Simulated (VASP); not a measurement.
Runs of VASP 6.6.1 on SiO2. The structure is that of space group P4_2/mnm (No. 136), or close to it. The cells are those of the table. 

| cell | gap on the mesh (eV) | pressure (GPa) | largest force (eV/Å) |
| --- | --- | --- | --- |
| a = 4.205, b = 4.205, c = 2.534 Å, 6 atoms | (d) | (b) | 0.09 |
| a = 4.280, b = 4.280, c = 2.406 Å, 6 atoms | (a) | 26.7 | 0.26 |
| a = 4.205, b = 4.205, c = 2.470 Å, 6 atoms | 6.94 | 26.0 | 0.06 |
| a = 4.080, b = 4.080, c = 2.725 Å, 6 atoms | 5.89 | 3.4 | 0.29 |
| a = 4.255, b = 4.255, c = 2.406 Å, 6 atoms | 6.89 | 31.1 | 0.08 |
| a = 4.105, b = 4.105, c = 2.725 Å, 6 atoms | 5.70 | -0.6 | 0.20 |
| a = 4.105, b = 4.105, c = 2.789 Å, 6 atoms | (c) | -8.6 | 0.22 |

Alike in all rows: task single point; level LDA; potentials or basis VASP PAW LDA potentials, release 64 (Si, O_h); no spin polarisation; k mesh 6 × 6 × 8; cutoff (eV) 1340; smearing gaussian 0.05 eV.

Estimate the missing entries.

(a) 6.66; (b) 13.4; (c) 5.19; (d) 6.46.

Caveats: the stress differs along the axes, from 1 to 37 GPa (at least some runs); the stress differs along the axes, from -2 to 83 GPa (at least some runs); the stress differs along the axes, from 7 to 64 GPa (at least some runs); the stress differs along the axes, from -9 to 10 GPa (at least some runs); the stress differs along the axes, from 3 to 87 GPa (at least some runs); the stress differs along the axes, from -11 to 5 GPa (at least some runs); the stress differs along the axes, from -26 to 0 GPa (at least some runs).

A k mesh can miss the band edges.

Cost: 7 timed runs behind this (LDA single point; inputs of 6 atoms) needed 2.2 to 5.7 min of wall time each (median 3.4 min), on one MPI rank of various AMD EPYC and Intel Xeon processors. Launch command: `mpirun -np 1 vasp_std > vasp.out`. The hosts were shared, so the times are rough.
